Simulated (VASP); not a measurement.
Wanted: the native input for a VASP 6.6.1 run.

- Task: single point
- Functional: PBE
- Potentials or basis: VASP PAW PBE potentials, release 64 (F)
- Cutoff: 600 eV
- k mesh: 21 × 21 × 19
- Occupations: fermi-dirac, width 0.08 eV
- Spin: no spin polarisation
- Dipole correction: no
- Further INCAR settings: ALGO = Normal; EDIFF = 1e-06; NBANDS = 10

The structure of F lies in POSCAR:

```
F
1.0
    2.1193319828      0.0000000000      0.0000000000
   -1.0596659914      1.8353953362      0.0000000000
    0.0000000000      0.0000000000      1.6067889517
F
1
Direct
    0.0000000000      0.0000000000      0.0000000000
```

These files were run (other wordings do the same):

INCAR

```
SYSTEM = F
PREC = Accurate ; ENCUT = 600
EDIFF = 1E-6 ; ISMEAR = -1
SIGMA = 0.08 ; LREAL = .FALSE.
LASPH = .TRUE. ; NELM = 120
ALGO = Normal ; ISIF = 2
LWAVE = .FALSE. ; LCHARG = .TRUE.
GGA = PE ; LELF = .TRUE.
LVHAR = .TRUE. ; NBANDS = 10
GGA_COMPAT = .FALSE.
```

KPOINTS

```
Automatic mesh
0
G
  21 21 19
  0 0 0
```

Potentials or basis: VASP PAW PBE potentials, release 64 (F).

Command:

```console
$ cat potpaw_PBE.64/F/POTCAR > POTCAR
$ mpirun -np 1 vasp_std > vasp.out
```

It gave:

The pressure is 108.8 GPa. The band gap on the k mesh is zero (an odd number of electrons rules out a gap without spin polarisation).

Caveat: the cell stands under pressure; an odd number of electrons without spin polarisation forces a metal; a magnetic or distorted state may lie lower.

It took 28 s on 1 thread of Intel Xeon 8481C, on a shared host, peak memory 0.14 GiB.
